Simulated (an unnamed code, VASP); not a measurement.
**One calculation of Tl, two programs**

```
CELL_PARAMETERS angstrom
5.82000 0.00000 0.00000
-2.91000 5.04027 0.00000
0.00000 0.00000 3.56791
ATOMIC_POSITIONS crystal
Tl 0.00000 0.00000 0.00000
Tl 0.33333 0.66667 0.50000
Tl 0.66667 0.33333 0.50000
```

Alike in both runs: task relaxation of cell and atoms; functional PBE; k mesh 9 × 9 × 14; occupations gaussian, width 0.1 eV; no spin polarisation.

```csv
,VASP,unnamed code
version,VASP 6.6.1,unnamed code
potentials or method,"VASP PAW PBE potentials, release 64 (Tl_d)","scalar-relativistic, plane waves, PAW"
plane-wave cutoff (eV),600,420
valence electrons in the cell,39,39
```

The unnamed code gave:

| Quantity | Value |
| --- | --- |
| gap on the k mesh at the Fermi level, each at its own relaxed structure (eV) | none |
| relaxed volume (Å³/atom) | 31.82 |
| relaxed length of the cell vector where the two differ most in proportion (Å) | 5.704 |

Question: What did VASP give for the same quantities?

Answer: gap on the k mesh at the Fermi level, each at its own relaxed structure (eV): none; relaxed volume (Å³/atom): 31.78; relaxed length of the cell vector where the two differ most in proportion (Å): 5.699.

A gap of «none» marks a metal or a gap that the smearing closes.

Spin-orbit coupling is off throughout.
